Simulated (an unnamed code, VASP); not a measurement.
ZrO2: VASP beside the unnamed code

```xyz
3
Lattice="0.0000 2.5065 2.4684 2.5065 0.0000 2.4684 2.5065 2.5065 0.0000" Properties=species:S:1:pos:R:3 pbc="T T T"
Zr    0.0000    0.0000    0.0000
O     1.2533    1.2533    1.2342
O     3.7598    3.7598    3.7026
```

Change from the starting cell: strain -0.015 along x and y, -0.030 along z, atoms carried along.

Alike in both runs: task single point; functional r2SCAN; k mesh 8 × 8 × 8; occupations gaussian, width 0.05 eV; no spin polarisation.

```csv
,VASP,unnamed code
version,VASP 6.6.1,unnamed code
potentials or method,"VASP PAW PBE potentials, release 64 (Zr_sv, O), cutoff 660 eV","scalar-relativistic, plane waves, PAW"
valence electrons in the cell,24,24
```

```csv
,VASP,unnamed code,unnamed code less VASP
gap on the k mesh at the Fermi level (eV),3.85,3.87,+0.016
least direct gap on the mesh (eV),4.40,4.42,+0.016
pressure (GPa),17.8,17.7,-0.12
"traceless stress, the component that is largest in VASP (GPa)",5.08,5.09,+0.008
```

VASP's potentials were made for PBE, not for r2SCAN. The functional is the same, so the differences come from potentials, cutoffs and numerics.

How long it took:

|  | VASP | unnamed code |
| --- | --- | --- |
| wall time | not given | 6 s |
| run on | 1 core | 2 threads |
| processor | AMD EPYC 7R13 (Zen 3) | Intel Xeon at 2.5 GHz (Skylake/Cascade Lake) |
| launch command | `mpirun -np 1 vasp_std > vasp.out` | `dft run input.yaml --threads 2 --pin off --max-ram 5120MiB --backend cpu --events-out ev --progress --plain --runs-dir out` |

Each run was timed once on a shared host, so it is rough. A time includes anything else that the run computed. The unnamed code was a development build. These times show the scale of the cost.
